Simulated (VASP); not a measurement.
# Rb3SF: single point with LDA

Rb3SF:

```
S F Rb
1.0
     5.63266    0.00000    0.00000
     0.00000    5.63266    0.00000
     0.00000    0.00000    5.63266
S F Rb
1 1 3
Direct
  0.00000 0.00000 0.00000
  0.50000 0.50000 0.50000
  0.50000 0.50000 0.00000
  0.50000 0.00000 0.50000
  0.00000 0.50000 0.50000
```

- Program: VASP 6.6.1
- Task: single point
- Functional: LDA
- Potentials or basis: VASP PAW LDA potentials, release 64 (S, F, Rb_sv)
- Cutoff: 600 eV
- k mesh: 4 × 4 × 4
- Occupations: gaussian, width 0.05 eV
- Spin: no spin polarisation
- Dipole correction: no
- Further INCAR settings: ALGO = Normal; EDIFF = 1e-06; NBANDS = 28

- Pressure: -4.1 GPa
- Band gap on the k mesh: 1.23 eV

Levels at points of the mesh, in eV from the valence-band top:
| k point | band 17 | band 18 | band 19 | band 20 | band 21 | band 22 | band 23 | band 24 |
| --- | --- | --- | --- | --- | --- | --- | --- | --- |
| (0.00, 0.00, 0.00) | -3.86 | 0.00 | 0.00 | 0.00 | 1.23 | 3.15 | 3.15 | 3.99 |
| (0.50, 0.00, 0.00) | -3.88 | -0.76 | -0.12 | -0.12 | 2.92 | 3.66 | 4.25 | 4.48 |
| (0.50, 0.50, 0.00) | -3.90 | -0.47 | -0.47 | -0.20 | 3.94 | 4.47 | 4.54 | 4.54 |
| (0.50, 0.50, 0.50) | -4.41 | -0.21 | -0.21 | -0.21 | 3.36 | 3.36 | 3.36 | 4.19 |

Run time: 97 s on 1 thread of Intel Xeon 8481C, with other jobs on the host, peak memory 0.27 GiB.

Caveat: the cell stands under tension.
